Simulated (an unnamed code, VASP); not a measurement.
# Si in VASP and in the unnamed code

```
Si
1.0
     6.92339    0.00000    0.00000
    -3.46170    5.99583    0.00000
     0.00000    0.00000    3.85833
Si
8
Direct
  0.66667 0.33333 0.25000
  0.33333 0.66667 0.75000
  0.29710 0.38290 0.25000
  0.91420 0.29710 0.75000
  0.61710 0.91420 0.25000
  0.70290 0.61710 0.75000
  0.08580 0.70290 0.25000
  0.38290 0.08580 0.75000
```

Alike in both runs: task relaxation of cell and atoms; functional PBE; k mesh 3 × 3 × 4; occupations gaussian, width 0.1 eV; no spin polarisation.

|  | VASP | unnamed code |
| --- | --- | --- |
| version | VASP 6.6.1 | unnamed code |
| potentials or method | VASP PAW PBE potentials, release 64 (Si), cutoff 600 eV | scalar-relativistic, plane waves, PAW |
| valence electrons in the cell | 32 | 32 |

```tsv
	VASP	unnamed code	unnamed code less VASP
gap on the k mesh at the Fermi level, each at its own relaxed structure (eV)	none	none	-
relaxed volume (Å³/atom)	15.23	15.19	-0.038
relaxed cell length with the largest relative difference (Å)	6.111	6.100	-0.0118
```

A gap of «none» marks a metal or a gap that the smearing closes.

The k mesh is coarse, so the values compare programs but aren't converged. Noted on VASP's run: the volume moved by over 15 %.

Cost of the runs:

|  | VASP | unnamed code |
| --- | --- | --- |
| wall time | not given | 50 s |
| run on | 1 core | 1 thread |
| processor | AMD EPYC 9R45 (Zen 5) | Intel Xeon at 2.5 GHz (Skylake/Cascade Lake) |
| launch command | `mpirun -np 1 vasp_std > vasp.out` | `dft run input.yaml --threads 1 --pin off --max-ram 2560MiB --backend cpu --events-out ev --progress --plain --runs-dir out` |

Each run was timed once on a host shared with other jobs, which can slow it. The unnamed code's time covers its whole relaxation, of 10 steps. The unnamed code was a development build. These times show the scale of the cost.
